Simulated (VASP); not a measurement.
Al2Au: vibrations by perturbation theory with PBEsol

Al2Au:

```xyz
3
Lattice="0.0000 2.9856 2.9856 2.9856 0.0000 2.9856 2.9856 2.9856 0.0000" Properties=species:S:1:pos:R:3 pbc="T T T"
Al    1.4928    1.4928    1.4928
Al    4.4784    4.4784    4.4784
Au    0.0000    0.0000    0.0000
```

```yaml
Program: VASP 6.6.1
Task: vibrations by perturbation theory
Functional: PBEsol
Potentials_or_basis: VASP PAW PBE potentials, release 64 (Al, Au)
Cutoff: 500 eV
k_mesh: 8 × 8 × 8
Occupations: fermi-dirac, width 0.05 eV
Spin: no spin polarisation
Dipole_correction: no
Further_INCAR_settings: ALGO = Normal; EDIFF = 1e-08; NBANDS = 16; IBRION = 8; NSW = 1
```

| Property | Result |
| --- | --- |
| Highest phonon frequency at Γ | 263 cm⁻¹ |

Phonon frequencies in cm⁻¹ (negative: imaginary):
```tsv
q point	frequencies
(0.000, 0.000, 0.000)	0 0 0 237 237 237 263 263 263
```

It took 3 min on 1 thread of Intel Xeon 8481C, on a shared host, peak memory 0.32 GiB.

Caveat: the cell stands under pressure or tension, which shifts response properties.
